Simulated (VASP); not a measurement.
# Ho (Fm-3m) in VASP: further runs

Ho is run at these levels: LDA; tasks: relaxation of volume and atoms at fixed shape, single point.

All numbers are computed with VASP 6.6.1; they aren't measurements. Logs are shortened: lines on timing, memory, paths and dates and some standing lists are left out, and cuts for length are marked.

## Step 1: The cell of the first run

It takes space group Fm-3m (No. 225, cubic). The conventional cell has a = 4.988 Å, b = 4.988 Å, c = 4.988 Å, α = 90.00°, β = 90.00°, γ = 90.00°. Within 4.6 Å of Ho (site symmetry m-3m) lie 12 Ho at 3.53 Å.

This isn't the form of Ho at room conditions, which is hcp.

## Step 2: Relaxation of volume and atoms at fixed shape, LDA, collinear spin, ferromagnetic start

INCAR reads:

```
SYSTEM = Ho
ALGO = Normal
EDIFF = 1E-7
EDIFFG = -0.01
ENCUT = 600
GGA = CA
GGA_COMPAT = .False.
IBRION = 2
ISIF = 8
ISMEAR = -1
ISPIN = 2
LASPH = .True.
LCHARG = .False.
LMAXMIX = 6
LORBIT = 11
LREAL = .False.
LWAVE = .False.
MAGMOM = 4
NELM = 200
NELMIN = 4
NSW = 80
PREC = Accurate
SIGMA = 0.1
```

KPOINTS reads:

```
k-points
0
Gamma
  6 6 6
  0 0 0
```

POSCAR reads:

```
Ho
1.0
    0.0000000000      2.4942453500      2.4942453500
    2.4942453500      0.0000000000      2.4942453500
    2.4942453500      2.4942453500      0.0000000000
Ho
1
Direct
    0.0000000000      0.0000000000      0.0000000000
```

Potentials or basis: VASP PAW PBE potentials, release 64 (Ho).

Run with:

```sh
> cat potpaw_PBE.64/Ho/POTCAR > POTCAR
> mpirun -np 1 vasp_std > vasp.out
```

OUTCAR:

```text
SYSTEM = Ho
   EDIFF = 1E-7
   EDIFFG = -0.01
   ENCUT = 600
   GGA = CA
   IBRION = 2
   ISIF = 8
   ISMEAR = -1
   ISPIN = 2
   LASPH = .True.
   LORBIT = 11
   LREAL = .False.
   NELM = 200
   NELMIN = 4
   NSW = 80
   PREC = Accurate

 ion  position               nearest neighbor table
   1  0.000  0.000  0.000-

  LATTYP: Found a face centered cubic cell.
 ALAT       =     4.9884907000

  Lattice vectors:

 A1 = (   0.0000000000,   2.4942453500,   2.4942453500)
 A2 = (   2.4942453500,   0.0000000000,   2.4942453500)
 A3 = (   2.4942453500,   2.4942453500,   0.0000000000)

Analysis of symmetry for initial positions (statically):
=====================================================================
 Subroutine PRICEL returns:
 Original cell was already a primitive cell.

 Routine SETGRP: Setting up the symmetry group for a
 face centered cubic supercell.

 Subroutine GETGRP returns: Found 48 space group operations
 (whereof 48 operations were pure point group operations)
 out of a pool of 48 trial point group operations.

The static configuration has the point symmetry O_h .

Analysis of symmetry for dynamics (positions and initial velocities):
=====================================================================
 Subroutine PRICEL returns:
 Original cell was already a primitive cell.

 Routine SETGRP: Setting up the symmetry group for a
 face centered cubic supercell.

 Subroutine GETGRP returns: Found 48 space group operations
 (whereof 48 operations were pure point group operations)
 out of a pool of 48 trial point group operations.

The dynamic configuration has the point symmetry O_h .

Analysis of structural, dynamic, and magnetic symmetry:
=====================================================================
 Subroutine PRICEL returns:
 Original cell was already a primitive cell.

 Routine SETGRP: Setting up the symmetry group for a
 face centered cubic supercell.

 Subroutine GETGRP returns: Found 48 space group operations
 (whereof 48 operations were pure point group operations)
 out of a pool of 48 trial point group operations.

The overall configuration has the point symmetry O_h .

 Subroutine INISYM returns: Found 48 space group operations
 (whereof 48 operations are pure point group operations),
 and found     1 'primitive' translations

----------------------------------------------------------------------------------------

                                     Primitive cell

  volume of cell :      31.0347

  direct lattice vectors                    reciprocal lattice vectors
     0.000000000  2.494245350  2.494245350    -0.200461434  0.200461434  0.200461434
     2.494245350  0.000000000  2.494245350     0.200461434 -0.200461434  0.200461434
     2.494245350  2.494245350  0.000000000     0.200461434  0.200461434 -0.200461434

  length of vectors
     3.527395602  3.527395602  3.527395602     0.347209389  0.347209389  0.347209389

  position of ions in fractional coordinates (direct lattice)
     0.000000000  0.000000000  0.000000000

  ion indices of the primitive-cell ions
   primitive index   ion index
                 1           1

----------------------------------------------------------------------------------------

 KPOINTS: k-points

Automatic generation of k-mesh.
 Grid dimensions read from file:
 generate k-points for:    6    6    6

 Generating k-lattice:

  Cartesian coordinates                     Fractional coordinates (reciprocal lattice)
    -0.033410239  0.033410239  0.033410239     0.166666667  0.000000000  0.000000000
     0.033410239 -0.033410239  0.033410239     0.000000000  0.166666667  0.000000000
     0.033410239  0.033410239 -0.033410239     0.000000000  0.000000000  0.166666667

  Length of vectors
     0.057868231  0.057868231  0.057868231

  Shift w.r.t. Gamma in fractional coordinates (k-lattice)
     0.000000000  0.000000000  0.000000000

 Subroutine IBZKPT returns following result:
 ===========================================

 Found     16 irreducible k-points:

 Following reciprocal coordinates:
            Coordinates               Weight
  0.000000  0.000000  0.000000      1.000000
  0.166667  0.000000  0.000000      8.000000
  0.333333  0.000000  0.000000      8.000000
  0.500000  0.000000  0.000000      4.000000
  0.166667  0.166667  0.000000      6.000000
  0.333333  0.166667  0.000000     24.000000
[... 8 lines left out ...]
 -0.333333  0.333333  0.166667     24.000000
 -0.333333  0.500000  0.166667     12.000000
   k-points           NKPTS =     16   k-points in BZ     NKDIM =     16   number of bands    NBANDS=     16
   number of dos      NEDOS =    301   number of ions     NIONS =      1
   total plane-waves  NPLWV =  21952
   dimension x,y,z NGX =    28 NGY =   28 NGZ =   28
   dimension x,y,z NGXF=    56 NGYF=   56 NGZF=   56
   ions per type =               1
   NGX,Y,Z   is equivalent  to a cutoff of  13.20, 13.20, 13.20 a.u.
   NGXF,Y,Z  is equivalent  to a cutoff of  26.39, 26.39, 26.39 a.u.
 SYSTEM =  Ho
   PREC   = accura    normal or accurate (medium, high low for compatibility)
   ISTART =      0    job   : 0-new  1-cont  2-samecut
   ICHARG =      2    charge: 1-file 2-atom 10-const
   ISPIN  =      2    spin polarized calculation?
   LNONCOLLINEAR =      F non collinear calculations
   LSORBIT =      F    spin-orbit coupling
   LASPH  =      T    aspherical Exc in radial PAW
   ENCUT  =  600.0 eV  44.10 Ry    6.64 a.u.   7.05  7.05  7.05*2*pi/ulx,y,z
   NELM   =    200;   NELMIN=  4; NELMDL= -5     # of ELM steps
   EDIFF  = 0.1E-06   stopping-criterion for ELM
   LREAL  =      F    real-space projection
   EDIFFG = -.1E-01   stopping-criterion for IOM
   NSW    =     80    number of steps for IOM
   IBRION =      2    ionic relax: 0-MD 1-quasi-New 2-CG
   NFREE  =      1    steps in history (QN), initial steepest desc. (CG)
   ISIF   =      8    stress and relaxation
   ISYM   =      2    0-nonsym 1-usesym 2-fastsym
   POTIM  = 0.5000    time-step for ionic-motion
   TEBEG  =    0.0;   TEEND  =   0.0 temperature during run
   PSTRESS=    0.0 pullay stress
   NELECT =      21.0000    total number of electrons
   NUPDOWN=      -1.0000    fix difference up-down
   EMIN   =  10.00;   EMAX   =-10.00  energy-range for DOS
   EFERMI =   0.00;   METHOD = LEGACY
   ISMEAR =    -1;   SIGMA  =   0.10  broadening in eV -4-tet -1-fermi 0-gaus
   EFERMI_NEDOS =   21; number of points for ismear=-14 and -15
   IALGO  =     38    algorithm
   IMIX   =      4    mixing-type and parameters
     AMIX     =   0.40;   BMIX     =  1.00
     AMIX_MAG =   1.60;   BMIX_MAG =  1.00
  volume/ion in A,a.u.               =      31.03       209.43
  Fermi-wavevector in a.u.,A,eV,Ry     =   1.437249  2.716007 28.105356  2.065685
  Thomas-Fermi vector in A             =   2.556348
   LORBIT       =     11    0 simple, 1 ext, 2 COOP (PROOUT), +10 PAW based schemes
   GGA     = CA    functional components
   LHFCALC =     F    Hartree Fock is set to
   AEXX    =    0.0000 exact exchange contribution
   IVDW    =     0    specifies the selected vdW correction
   LEPSILON=     F    determine dielectric tensor
   LRPA    =     F    only Hartree local field effects (RPA)
 conjugate gradient relaxation of ions
 spin polarized calculation
  energy-cutoff  :      600.00
  volume of cell :       31.03
 maximum number of plane-waves:      1056
   NGX = 15   NGY = 15   NGZ = 15

--------------------------------------- Ionic step        1  -------------------------------------------

 number of electron      21.0000000 magnetization       3.5981398

 Free energy of the ion-electron system (eV)
  ---------------------------------------------------
  ext. energy  EPLUGINS =         0.00000000
  ---------------------------------------------------
  free energy    TOTEN  =        -6.61641685 eV

  energy without entropy =       -6.18876114  energy(sigma->0) =       -6.40258899

------------------------ aborting loop because EDIFF is reached ----------------------------------------

  FORCE on cell =-STRESS in cart. coord.  units (eV):
  Direction    XX          YY          ZZ          XY          YZ          ZX
  --------------------------------------------------------------------------------------
  -------------------------------------------------------------------------------------
  Total       -0.5041088     -0.5041088     -0.5041088      0.0000000     -0.0000000      0.0000000
  in kB      -26.0247954    -26.0247954    -26.0247954      0.0000000     -0.0000000      0.0000000
  external PRESSURE =     -26.0247954 kB  Pullay stress =       0.0000000 kB

 VOLUME and BASIS-vectors are now :
 -----------------------------------------------------------------------------
  energy-cutoff  :      600.00
  volume of cell :       31.03
      direct lattice vectors                 reciprocal lattice vectors
     0.000000000  2.494245350  2.494245350    -0.200461434  0.200461434  0.200461434
     2.494245350  0.000000000  2.494245350     0.200461434 -0.200461434  0.200461434
     2.494245350  2.494245350  0.000000000     0.200461434  0.200461434 -0.200461434

 POSITION                                       TOTAL-FORCE (eV/Angst)
 -----------------------------------------------------------------------------------
      0.00000      0.00000      0.00000        -0.000000      0.000000     -0.000000
 -----------------------------------------------------------------------------------
    total drift:                               -0.000000     -0.000000     -0.000000

  FREE ENERGIE OF THE ION-ELECTRON SYSTEM (eV)
  ---------------------------------------------------
  free  energy   TOTEN  =        -6.6164168456 eV

  energy  without entropy=       -6.1887611424  energy(sigma->0) =       -6.40258899

--------------------------------------- Ionic step        2  -------------------------------------------

 number of electron      21.0000002 magnetization       3.5961156

 E-fermi :   2.5020     XC(G=0): -10.8266

 val. band max:        2.5011471480   @ k =   0.3333   0.3333   0.0000
 cond. band min:       2.5056267872   @ k =   0.5000   0.3333   0.1667
 fundamental gap:      0.0044796392
 Fermi energy:         2.5020096947

 spin component 1

 k-point     1 :       0.0000    0.0000    0.0000
  band No.  band energies     occupation
      1     -45.1741      1.00000
      2     -19.9086      1.00000
      3     -19.9086      1.00000
      4     -19.9086      1.00000
      5      -2.6686      1.00000
      6      -0.0657      1.00000
[... 8 lines left out ...]
     15       4.9253      0.00000
     16       7.5318      0.00000
[... 612 lines left out ...]
 POSITION                                       TOTAL-FORCE (eV/Angst)
 -----------------------------------------------------------------------------------
      2.43359      0.00000      2.43359         0.000000     -0.000000      0.000000
 -----------------------------------------------------------------------------------
    total drift:                                0.000000     -0.000000      0.000000

  FREE ENERGIE OF THE ION-ELECTRON SYSTEM (eV)
  ---------------------------------------------------
  free  energy   TOTEN  =        -6.6423274535 eV

  energy  without entropy=       -6.2212053859  energy(sigma->0) =       -6.43176642

--------------------------------------- Ionic step        3  -------------------------------------------

 number of electron      21.0000010 magnetization       3.5832454

 Free energy of the ion-electron system (eV)
  ---------------------------------------------------
  ext. energy  EPLUGINS =         0.00000000
  ---------------------------------------------------
  free energy    TOTEN  =        -6.64656377 eV

  energy without entropy =       -6.23158418  energy(sigma->0) =       -6.43907398

 E-fermi :   2.6683     XC(G=0): -11.0330

 val. band max:        2.6671845497   @ k =   0.3333   0.3333   0.0000
 cond. band min:       2.6710562208   @ k =   0.5000   0.3333   0.1667
 fundamental gap:      0.0038716711
 Fermi energy:         2.6682901743

 spin component 1

 k-point     1 :       0.0000    0.0000    0.0000
  band No.  band energies     occupation
      1     -44.9767      1.00000
      2     -19.6506      1.00000
      3     -19.6506      1.00000
      4     -19.6506      1.00000
      5      -2.5374      1.00000
      6       0.0583      1.00000
[... 8 lines left out ...]
     15       5.1403      0.00000
     16       7.8660      0.00000
[... 612 lines left out ...]
 POSITION                                       TOTAL-FORCE (eV/Angst)
 -----------------------------------------------------------------------------------
      0.00000      0.00000      0.00000         0.000000      0.000000      0.000000
 -----------------------------------------------------------------------------------
    total drift:                               -0.000000     -0.000000     -0.000000

  FREE ENERGIE OF THE ION-ELECTRON SYSTEM (eV)
  ---------------------------------------------------
  free  energy   TOTEN  =        -6.6465637691 eV

  energy  without entropy=       -6.2315841833  energy(sigma->0) =       -6.43907398

 reached required accuracy - stopping structural energy minimisation

 total charge

# of ion       s       p       d       f       tot
--------------------------------------------------
    1        2.137   5.677   0.514  10.298  18.625

 magnetization (x)

# of ion       s       p       d       f       tot
--------------------------------------------------
    1        0.006  -0.019   0.040   3.474   3.501
```

It took 2.1 min on 1 thread of Intel Xeon 8481C, shared host; peak memory 0.18 GiB.

What came out:

* Free energy: -6.6466 eV
* Relaxed volume: 27.65 Å³/atom
* Relaxed cell: a = 3.394 Å, b = 3.394 Å, c = 3.394 Å, α = 60.00°, β = 60.00°, γ = 60.00°
* Space group after relaxing (to 0.1 Å): Fm-3m (No. 225)
* Energy gained by relaxing: 30.1 meV/atom
* Ionic steps: 3
* Pressure after relaxing: -0.1 GPa
* Net moment: 3.58 μB per cell
* Site moments: Ho +3.50 μB
* Valence electrons inside the program's atomic spheres: Ho 18.62

Step by step:
```tsv
step	energy change (eV)	largest force (eV/Å)	pressure (GPa)	volume (Å³)
1	0.0000	0.0000	-2.60	31.03
2	-0.0259	0.0000	-1.09	28.83
3	-0.0301	0.0000	-0.06	27.65
```

Final structure:
```xyz
1
Lattice="0.0000 2.4001 2.4001 2.4001 0.0000 2.4001 2.4001 2.4001 0.0000" Properties=species:S:1:pos:R:3 pbc="T T T"
Ho    0.0000    0.0000    0.0000
```

Caveat: the k points lie up to 0.38 Å⁻¹ apart in the final cell; the magnetic or orbital state may not be the lowest; the PAW data sets were made with another functional, which shifts forces and pressure a little; spin-orbit coupling is left out, which moves the levels of the heavy elements; semilocal functionals describe open f shells poorly, which spoils levels, moments and volumes.

## Step 3: Single point, LDA, collinear spin, ferromagnetic start

This run uses another cell than the first one, of 27.55 Å³/atom.

INCAR reads:

```
SYSTEM = Ho
ALGO = Normal
EDIFF = 1E-6
ENCUT = 600
GGA = CA
GGA_COMPAT = .False.
ISIF = 2
ISMEAR = -1
ISPIN = 2
LASPH = .True.
LCHARG = .False.
LMAXMIX = 6
LORBIT = 11
LREAL = .False.
LWAVE = .False.
MAGMOM = 4
NBANDS = 20
NELM = 200
PREC = Accurate
SIGMA = 0.1
```

KPOINTS is that of step 2.

POSCAR reads:

```
Ho
1.0
    0.0000000000      2.3971816712      2.3971816712
    2.3971816712      0.0000000000      2.3971816712
    2.3971816712      2.3971816712      0.0000000000
Ho
1
Direct
    0.0000000000      0.0000000000      0.0000000000
```

Potentials or basis: VASP PAW PBE potentials, release 64 (Ho).

Run with:

```sh
> cat potpaw_PBE.64/Ho/POTCAR > POTCAR
> mpirun -np 1 vasp_std > vasp.out
```

Wall time 50 s (1 thread of Intel Xeon 8481C, shared host); peak memory 0.17 GiB.

The run converged. Its results:

* Free energy: -6.6449 eV
* Pressure: 0.1 GPa
* Net moment: 3.58 μB per cell
* Site moments: Ho +3.50 μB
* Valence electrons inside the program's atomic spheres: Ho 18.63

Levels at points of the mesh, in eV from the Fermi level:
Spin up:
| k point | band 10 | band 11 | band 12 | band 13 | band 14 | band 15 |
| --- | --- | --- | --- | --- | --- | --- |
| (0.00, 0.00, 0.00) | -2.44 | -2.44 | -2.44 | 2.48 | 2.48 | 2.48 |
| (0.50, 0.00, 0.00) | -2.43 | -2.42 | -2.17 | 1.76 | 2.22 | 2.22 |
| (0.50, 0.50, 0.00) | -2.46 | -2.38 | -2.00 | -0.91 | 3.57 | 7.35 |
Spin down:
```
           k point  band 6  band 7  band 8  band 9  band 10  band 11  band 12  band 13
(0.00, 0.00, 0.00)   -0.30   -0.09   -0.09   -0.09     0.19     0.19     0.19     2.82
(0.50, 0.00, 0.00)   -0.25   -0.05   -0.05   -0.03     0.10     0.10     0.20     2.12
(0.50, 0.50, 0.00)   -0.67   -0.03   -0.02   -0.02    -0.02     0.06     0.07     0.07
```

Caveat: the k points lie up to 0.38 Å⁻¹ apart; the magnetic or orbital state may not be the lowest; the PAW data sets were made with another functional, which shifts forces and pressure a little; spin-orbit coupling is left out, which moves the levels of the heavy elements; semilocal functionals describe open f shells poorly, which spoils levels, moments and volumes.
